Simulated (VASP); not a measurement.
# BeSe (F-43m) in VASP: settings compared

The runs below take BeSe through relaxation of cell and atoms, with PBE+D4, r2SCAN+rVV10.

Program: VASP 6.6.1. These are calculated values, not measurements. Logs are shortened: lines on timing, memory, paths and dates and some standing lists are left out, and cuts for length are marked.

### 1 The cell of the first run

The structure is cubic, space group F-43m (No. 216). Conventional cell: a = 5.070 Å, b = 5.070 Å, c = 5.070 Å, α = 90.00°, β = 90.00°, γ = 90.00°. Be (site symmetry -43m) has 4 Se at 2.20 Å within 2.9 Å. Se (site symmetry -43m) has 4 Be at 2.20 Å within 2.9 Å.

### 2 Relaxation of cell and atoms, PBE+D4

File INCAR:

```
SYSTEM = BeSe
ALGO = Normal
EDIFF = 1E-7
EDIFFG = -0.03
ENCUT = 600
GGA = PE
GGA_COMPAT = .FALSE.
IBRION = 2
ISIF = 3
ISMEAR = 0
IVDW = 13
LASPH = .TRUE.
LCHARG = .FALSE.
LREAL = .FALSE.
LWAVE = .FALSE.
NELM = 120
NELMIN = 4
NSW = 80
PREC = Accurate
SIGMA = 0.05
```

File KPOINTS:

```
k-points
0
G
  6 6 6
  0 0 0
```

File POSCAR:

```
BeSe
1.0
    0.0000000000      2.5350000000      2.5350000000
    2.5350000000      0.0000000000      2.5350000000
    2.5350000000      2.5350000000      0.0000000000
Be Se
1 1
Direct
    0.0000000000      0.0000000000      0.0000000000
    0.7500000000      0.7500000000      0.7500000000
```

Potentials or basis: VASP PAW PBE potentials, release 64 (Be, Se).

The run is started by

```bash
> cat potpaw_PBE.64/Be/POTCAR potpaw_PBE.64/Se/POTCAR > POTCAR
> mpirun -np 1 vasp_std > vasp.out
```

OUTCAR:

```text
SYSTEM = BeSe
   EDIFF = 1E-7
   EDIFFG = -0.03
   ENCUT = 600
   GGA = PE
   IBRION = 2
   ISIF = 3
   ISMEAR = 0
   IVDW = 13
   LASPH = .TRUE.
   LREAL = .FALSE.
   NELM = 120
   NELMIN = 4
   NSW = 80
   PREC = Accurate

 ion  position               nearest neighbor table
   1  0.000  0.000  0.000-   2 2.20   2 2.20   2 2.20   2 2.20
   2  0.750  0.750  0.750-   1 2.20   1 2.20   1 2.20   1 2.20

  LATTYP: Found a face centered cubic cell.
 ALAT       =     5.0700000000

  Lattice vectors:

 A1 = (   0.0000000000,   2.5350000000,   2.5350000000)
 A2 = (   2.5350000000,   0.0000000000,   2.5350000000)
 A3 = (   2.5350000000,   2.5350000000,   0.0000000000)

Analysis of symmetry for initial positions (statically):
=====================================================================
 Subroutine PRICEL returns:
 Original cell was already a primitive cell.

 Routine SETGRP: Setting up the symmetry group for a
 face centered cubic supercell.

 Subroutine GETGRP returns: Found 24 space group operations
 (whereof 24 operations were pure point group operations)
 out of a pool of 48 trial point group operations.

The static configuration has the point symmetry T_d .

Analysis of symmetry for dynamics (positions and initial velocities):
=====================================================================
 Subroutine PRICEL returns:
 Original cell was already a primitive cell.

 Routine SETGRP: Setting up the symmetry group for a
 face centered cubic supercell.

 Subroutine GETGRP returns: Found 24 space group operations
 (whereof 24 operations were pure point group operations)
 out of a pool of 48 trial point group operations.

The dynamic configuration has the point symmetry T_d .

 Subroutine INISYM returns: Found 24 space group operations
 (whereof 24 operations are pure point group operations),
 and found     1 'primitive' translations

----------------------------------------------------------------------------------------

                                     Primitive cell

  volume of cell :      32.5810

  direct lattice vectors                    reciprocal lattice vectors
     0.000000000  2.535000000  2.535000000    -0.197238659  0.197238659  0.197238659
     2.535000000  0.000000000  2.535000000     0.197238659 -0.197238659  0.197238659
     2.535000000  2.535000000  0.000000000     0.197238659  0.197238659 -0.197238659

  length of vectors
     3.585031381  3.585031381  3.585031381     0.341627378  0.341627378  0.341627378

  position of ions in fractional coordinates (direct lattice)
     0.000000000  0.000000000  0.000000000
     0.750000000  0.750000000  0.750000000
[... 49 lines left out ...]
 -0.333333  0.500000  0.166667     12.000000
   k-points           NKPTS =     16   k-points in BZ     NKDIM =     16   number of bands    NBANDS=      8
   number of dos      NEDOS =    301   number of ions     NIONS =      2
   total plane-waves  NPLWV =  27000
   dimension x,y,z NGX =    30 NGY =   30 NGZ =   30
   dimension x,y,z NGXF=    60 NGYF=   60 NGZF=   60
   ions per type =               1   1
   NGX,Y,Z   is equivalent  to a cutoff of  13.91, 13.91, 13.91 a.u.
   NGXF,Y,Z  is equivalent  to a cutoff of  27.82, 27.82, 27.82 a.u.
 SYSTEM =  BeSe
   PREC   = accura    normal or accurate (medium, high low for compatibility)
   ISTART =      0    job   : 0-new  1-cont  2-samecut
   ICHARG =      2    charge: 1-file 2-atom 10-const
   ISPIN  =      1    spin polarized calculation?
   LNONCOLLINEAR =      F non collinear calculations
   LSORBIT =      F    spin-orbit coupling
   LASPH  =      T    aspherical Exc in radial PAW
   ENCUT  =  600.0 eV  44.10 Ry    6.64 a.u.   7.16  7.16  7.16*2*pi/ulx,y,z
   NELM   =    120;   NELMIN=  4; NELMDL= -5     # of ELM steps
   EDIFF  = 0.1E-06   stopping-criterion for ELM
   LREAL  =      F    real-space projection
   EDIFFG = -.3E-01   stopping-criterion for IOM
   NSW    =     80    number of steps for IOM
   IBRION =      2    ionic relax: 0-MD 1-quasi-New 2-CG
   NFREE  =      1    steps in history (QN), initial steepest desc. (CG)
   ISIF   =      3    stress and relaxation
   ISYM   =      2    0-nonsym 1-usesym 2-fastsym
   POTIM  = 0.5000    time-step for ionic-motion
   TEBEG  =    0.0;   TEEND  =   0.0 temperature during run
   PSTRESS=    0.0 pullay stress
   NELECT =       8.0000    total number of electrons
   NUPDOWN=      -1.0000    fix difference up-down
   EMIN   =  10.00;   EMAX   =-10.00  energy-range for DOS
   EFERMI =   0.00;   METHOD = LEGACY
   ISMEAR =     0;   SIGMA  =   0.05  broadening in eV -4-tet -1-fermi 0-gaus
   EFERMI_NEDOS =   21; number of points for ismear=-14 and -15
   IALGO  =     38    algorithm
   IMIX   =      4    mixing-type and parameters
     AMIX     =   0.40;   BMIX     =  1.00
     AMIX_MAG =   1.60;   BMIX_MAG =  1.00
  volume/ion in A,a.u.               =      16.29       109.93
  Fermi-wavevector in a.u.,A,eV,Ry     =   1.025141  1.937235 14.298549  1.050914
  Thomas-Fermi vector in A             =   2.158965
   LORBIT       =      0    0 simple, 1 ext, 2 COOP (PROOUT), +10 PAW based schemes
   GGA     = PE    functional components
   LHFCALC =     F    Hartree Fock is set to
   AEXX    =    0.0000 exact exchange contribution
   IVDW    =    13    specifies the selected vdW correction
   LEPSILON=     F    determine dielectric tensor
   LRPA    =     F    only Hartree local field effects (RPA)
 conjugate gradient relaxation of ions
 non-spin polarized calculation
 Gauss-broadening in eV      SIGMA  =   0.05
  energy-cutoff  :      600.00
  volume of cell :       32.58
 maximum number of plane-waves:      1106
 NGX is ok and might be reduce to    30

--------------------------------------- Ionic step        1  -------------------------------------------

 number of electron       7.9999999 magnetization

 Free energy of the ion-electron system (eV)
  ---------------------------------------------------
  ext. energy  EPLUGINS =         0.00000000
  ---------------------------------------------------
  free energy    TOTEN  =        -8.81838329 eV

  energy without entropy =       -8.81838329  energy(sigma->0) =       -8.81838329

------------------------ aborting loop because EDIFF is reached ----------------------------------------

  DFT-D4 for vdW energy calculation

  Edisp (eV):   -0.57527
[... 71 lines left out ...]
--------------------------------------- Ionic step        3  -------------------------------------------

 number of electron       8.0000000 magnetization

 Free energy of the ion-electron system (eV)
  ---------------------------------------------------
  ext. energy  EPLUGINS =         0.00000000
  ---------------------------------------------------
  free energy    TOTEN  =        -8.84705843 eV

  energy without entropy =       -8.84705843  energy(sigma->0) =       -8.84705843

 E-fermi :   3.7330     XC(G=0):  -9.4670

 val. band max:        3.4492387241   @ k =   0.0000   0.0000   0.0000
 cond. band min:       6.0493535883   @ k =   0.5000   0.5000   0.0000
 fundamental gap:      2.6001148642
 Fermi energy:         3.7330066569

 k-point     1 :       0.0000    0.0000    0.0000
  band No.  band energies     occupation
      1     -10.4102      2.00000
      2       3.4492      2.00000
      3       3.4492      2.00000
      4       3.4492      2.00000
      5       7.8833      0.00000
      6       8.4552      0.00000
      7       8.4552      0.00000
      8       8.4552      0.00000
[... 196 lines left out ...]
  FREE ENERGIE OF THE ION-ELECTRON SYSTEM (eV)
  ---------------------------------------------------
  free  energy   TOTEN  =        -9.4038842013 eV

  energy  without entropy=       -9.4038842013  energy(sigma->0) =       -9.40388420

 reached required accuracy - stopping structural energy minimisation
```

Wall time 38 s (1 thread of Intel Xeon 8259CL, shared host); peak memory 0.17 GiB.

Results:

- Free energy: -9.4039 eV
- Relaxed volume: 16.86 Å³/atom
- Relaxed cell: a = 3.626 Å, b = 3.626 Å, c = 3.626 Å, α = 60.00°, β = 60.00°, γ = 60.00°
- Space group after relaxing (to 0.1 Å): F-43m (No. 216)
- Energy gained by relaxing: 5.1 meV/atom
- Ionic steps: 3
- Pressure after relaxing: 0.0 GPa
- Band gap on the k mesh: 2.60 eV (least direct gap 4.43 eV)
- Dispersion energy per atom: -0.278 eV

The path:
```csv
step,energy change (eV),largest force (eV/Å),pressure (GPa),volume (Å³)
1,0.0000,0.0000,2.97,32.58
2,-0.0095,0.0000,-0.71,34.03
3,-0.0102,0.0000,0.01,33.72
```

Final structure:
```cif
data_structure
_symmetry_space_group_name_H-M 'P 1'
_symmetry_Int_Tables_number 1
_cell_length_a 3.6263
_cell_length_b 3.6263
_cell_length_c 3.6263
_cell_angle_alpha 60.000
_cell_angle_beta 60.000
_cell_angle_gamma 60.000
_cell_volume 33.72
loop_
_atom_site_label
_atom_site_type_symbol
_atom_site_fract_x
_atom_site_fract_y
_atom_site_fract_z
_atom_site_occupancy
Be1 Be 0.00000 0.00000 0.00000 1
Se1 Se 0.75000 0.75000 0.75000 1
```

Levels at points of the mesh, in eV from the valence-band top:
| k point | band 1 | band 2 | band 3 | band 4 | band 5 | band 6 | band 7 | band 8 |
| --- | --- | --- | --- | --- | --- | --- | --- | --- |
| (0.00, 0.00, 0.00) | -13.86 | 0.00 | 0.00 | 0.00 | 4.43 | 5.01 | 5.01 | 5.01 |
| (0.50, 0.00, 0.00) | -12.49 | -5.77 | -1.09 | -1.09 | 4.36 | 5.97 | 5.97 | 10.03 |
| (0.50, 0.50, 0.00) | -12.02 | -5.13 | -2.69 | -2.69 | 2.60 | 4.20 | 11.78 | 11.78 |

### 3 Relaxation of cell and atoms, r2SCAN+rVV10

POSCAR is that of step 2.

File INCAR.step1:

```
SYSTEM = BeSe
ALGO = Normal ; EDIFF = 1E-5
EDIFFG = -0.005 ; ENCUT = 660
GGA = PE ; GGA_COMPAT = .FALSE.
IBRION = 2 ; ISIF = 3
ISMEAR = 0 ; LASPH = .TRUE.
LCHARG = .FALSE. ; LREAL = .FALSE.
LWAVE = .TRUE. ; NELM = 120
NELMIN = 4 ; NSW = 100
PREC = Accurate ; SIGMA = 0.05
```

File INCAR.step2:

```
SYSTEM = BeSe
ALGO = Normal ; BPARAM = 11.95
CPARAM = 0.0093 ; EDIFF = 1E-7
EDIFFG = -0.03 ; ENCUT = 660
GGA_COMPAT = .FALSE. ; IBRION = 2
ISIF = 3 ; ISMEAR = 0
ISTART = 1 ; IVDW_NL = 2
LASPH = .TRUE. ; LCHARG = .FALSE.
LMIXTAU = .TRUE. ; LREAL = .FALSE.
LUSE_VDW = .TRUE. ; LWAVE = .FALSE.
METAGGA = R2SCAN ; NELM = 120
NELMIN = 4 ; NSW = 80
PREC = Accurate ; SIGMA = 0.05
```

KPOINTS is that of step 2.

Potentials or basis: VASP PAW PBE potentials, release 64 (Be, Se).

The run is started by

```bash
> cat potpaw_PBE.64/Be/POTCAR potpaw_PBE.64/Se/POTCAR > POTCAR
> cp INCAR.step1 INCAR
> mpirun -np 1 vasp_std > vasp.out
> cp INCAR.step2 INCAR
> mpirun -np 1 vasp_std > vasp.out
```

OUTCAR:

```text
SYSTEM = BeSe
   BPARAM = 11.95
   EDIFF = 1E-7
   EDIFFG = -0.03
   ENCUT = 660
   IBRION = 2
   ISIF = 3
   ISMEAR = 0
   ISTART = 1
   IVDW_NL = 2
   LASPH = .TRUE.
   LREAL = .FALSE.
   METAGGA = R2SCAN
   NELM = 120
   NELMIN = 4
   NSW = 80
   PREC = Accurate

 ion  position               nearest neighbor table
   1  0.000  0.000  0.000-   2 2.20   2 2.20   2 2.20   2 2.20
   2  0.750  0.750  0.750-   1 2.20   1 2.20   1 2.20   1 2.20

  LATTYP: Found a face centered cubic cell.
 ALAT       =     5.0700000000

  Lattice vectors:

 A1 = (   0.0000000000,   2.5350000000,   2.5350000000)
 A2 = (   2.5350000000,   0.0000000000,   2.5350000000)
 A3 = (   2.5350000000,   2.5350000000,   0.0000000000)

Analysis of symmetry for initial positions (statically):
[... 173 lines left out ...]
 fundamental gap:      2.9428139641
 Fermi energy:         3.8060577263

 k-point     1 :       0.0000    0.0000    0.0000
  band No.  band energies     occupation
      1     -11.0999      2.00000
      2       3.5449      2.00000
      3       3.5449      2.00000
      4       3.5449      2.00000
      5       8.9701      0.00000
      6       9.1009      0.00000
      7       9.1009      0.00000
      8       9.1009      0.00000
[... 234 lines left out ...]
--------------------------------------- Ionic step        3  -------------------------------------------

 number of electron       8.0000001 magnetization

 Free energy of the ion-electron system (eV)
  ---------------------------------------------------
  ext. energy  EPLUGINS =         0.00000000
  ---------------------------------------------------
  free energy    TOTEN  =       -20.38357965 eV

  energy without entropy =      -20.38357965  energy(sigma->0) =      -20.38357965

 E-fermi :   3.3423     XC(G=0):  -9.8666

 val. band max:        3.0487948799   @ k =   0.0000   0.0000   0.0000
 cond. band min:       6.1041338463   @ k =   0.5000   0.5000   0.0000
 fundamental gap:      3.0553389664
 Fermi energy:         3.3423031035

 k-point     1 :       0.0000    0.0000    0.0000
  band No.  band energies     occupation
      1     -11.2437      2.00000
      2       3.0488      2.00000
      3       3.0488      2.00000
      4       3.0488      2.00000
      5       8.0643      0.00000
      6       8.6245      0.00000
      7       8.6245      0.00000
      8       8.6245      0.00000
[... 192 lines left out ...]
  FREE ENERGIE OF THE ION-ELECTRON SYSTEM (eV)
  ---------------------------------------------------
  free  energy   TOTEN  =       -20.3835796479 eV

  energy  without entropy=      -20.3835796479  energy(sigma->0) =      -20.38357965

 reached required accuracy - stopping structural energy minimisation
```

Wall time 7.3 min (1 thread of Intel Xeon 8259CL, shared host); peak memory 0.29 GiB.

What came out:

```yaml
Free_energy: -20.3836 eV
Relaxed_volume: 17.14 Å³/atom
Relaxed_cell: a = 3.646 Å, b = 3.646 Å, c = 3.646 Å, α = 60.00°, β = 60.00°, γ = 60.00°
Space_group_after_relaxing_to_0.1_Å: F-43m (No. 216)
Energy_gained_by_relaxing: 11.7 meV/atom
Ionic_steps: 3
Pressure_after_relaxing: 0.0 GPa
Band_gap_on_the_k_mesh: 3.06 eV (least direct gap 5.02 eV)
```

The path:
| step | energy change (eV) | largest force (eV/Å) | pressure (GPa) | volume (Å³) |
| --- | --- | --- | --- | --- |
| 1 | 0.0000 | 0.0000 | 4.58 | 32.58 |
| 2 | -0.0212 | 0.0000 | -1.25 | 34.82 |
| 3 | -0.0233 | 0.0000 | 0.01 | 34.28 |

Final structure:
```
CELL_PARAMETERS angstrom
0.00000 2.57826 2.57826
2.57826 0.00000 2.57826
2.57826 2.57826 0.00000
ATOMIC_POSITIONS crystal
Be 0.00000 0.00000 0.00000
Se 0.75000 0.75000 0.75000
```

Levels at points of the mesh, in eV from the valence-band top:
```csv
k point,band 1,band 2,band 3,band 4,band 5,band 6,band 7,band 8
"(0.00, 0.00, 0.00)",-14.29,0.00,0.00,0.00,5.02,5.58,5.58,5.58
"(0.50, 0.00, 0.00)",-12.89,-5.84,-1.09,-1.09,4.89,6.52,6.52,10.70
"(0.50, 0.50, 0.00)",-12.40,-5.21,-2.70,-2.70,3.06,4.64,12.69,12.69
```

Caveat: the PAW data sets were made with another functional, which shifts forces and pressure a little. Zero-point motion and thermal expansion aren't in these numbers.
